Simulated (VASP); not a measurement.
Crystal: HWCl6.

```
CELL_PARAMETERS angstrom
0.00000 5.08697 5.08697
5.08697 0.00000 5.08697
5.08697 5.08697 0.00000
ATOMIC_POSITIONS crystal
H 0.00000 0.00000 0.00000
W 0.50000 0.50000 0.50000
Cl 0.76381 0.23619 0.23619
Cl 0.23619 0.76381 0.76381
Cl 0.23619 0.76381 0.23619
Cl 0.76381 0.23619 0.76381
Cl 0.23619 0.23619 0.76381
Cl 0.76381 0.76381 0.23619
```

The cell was generated, and may not be a known phase.

```yaml
Program: VASP 6.6.1
Task: relaxation of cell and atoms
Functional: PBE
Potentials_or_basis: VASP PAW PBE potentials, release 64 (H, W_sv, Cl)
Cutoff: 500 eV
k_mesh: 2 × 2 × 2
Occupations: gaussian, width 0.15 eV
Spin: no spin polarisation
```

At the start: pressure -9.3 GPa; volume 32.91 Å³/atom.

Problem. Where does the relaxation end?

Solution. Over 12 steps the energy falls by 539.9 meV/atom and the volume is 29.18 Å³/atom (-11.3 %); space group Fm-3m (No. 225, to 0.1 Å) before and after.

The path:
| step | energy change (eV) | largest force (eV/Å) | pressure (GPa) | volume (Å³) |
| --- | --- | --- | --- | --- |
| 1 | 0.0000 | 2.8893 | -9.27 | 263.27 |
| 2 | -3.9777 | 0.2845 | 2.76 | 197.17 |
| 3 | -3.9976 | 0.6164 | 1.27 | 200.38 |
| 4 | -3.9955 | 0.5023 | 1.79 | 199.23 |
| 5 | -4.1182 | 0.1745 | 1.95 | 204.30 |
| 6 | -4.2118 | 0.5306 | 2.83 | 215.86 |
| 7 | -4.2869 | 0.2161 | 1.34 | 223.08 |
| 8 | -4.3131 | 0.1938 | -0.45 | 233.56 |
| 9 | -4.3149 | 0.1158 | -0.13 | 231.47 |
| 10 | -4.3148 | 0.1039 | -0.08 | 231.16 |
| 11 | -4.3161 | 0.0893 | -0.06 | 231.72 |
| 12 | -4.3190 | 0.0452 | 0.01 | 233.40 |

Final structure:
```
H W Cl
1.0
     0.00000    4.88680    4.88680
     4.88680    0.00000    4.88680
     4.88680    4.88680    0.00000
H W Cl
1 1 6
Direct
  0.00000 0.00000 0.00000
  0.50000 0.50000 0.50000
  0.73695 0.26305 0.26305
  0.26305 0.73695 0.73695
  0.26305 0.73695 0.26305
  0.73695 0.26305 0.73695
  0.26305 0.26305 0.73695
  0.73695 0.73695 0.26305
```

Caveat: the k points lie up to 0.56 Å⁻¹ apart in the final cell, too coarse for converged energies and pressures of a metal; an odd number of electrons without spin polarisation forces a metal; a magnetic or distorted state may lie lower; the relaxation stopped at a loose force limit of 0.08 eV/Å, so its end isn't a converged minimum.

Timing: the PBE cell relaxation behind this (8 atoms in its input) needed 9.7 min on one MPI rank of Intel Xeon 8481C. Launch command: `mpirun -np 1 vasp_std > vasp.out`. The host was shared with other jobs, which can slow a run.
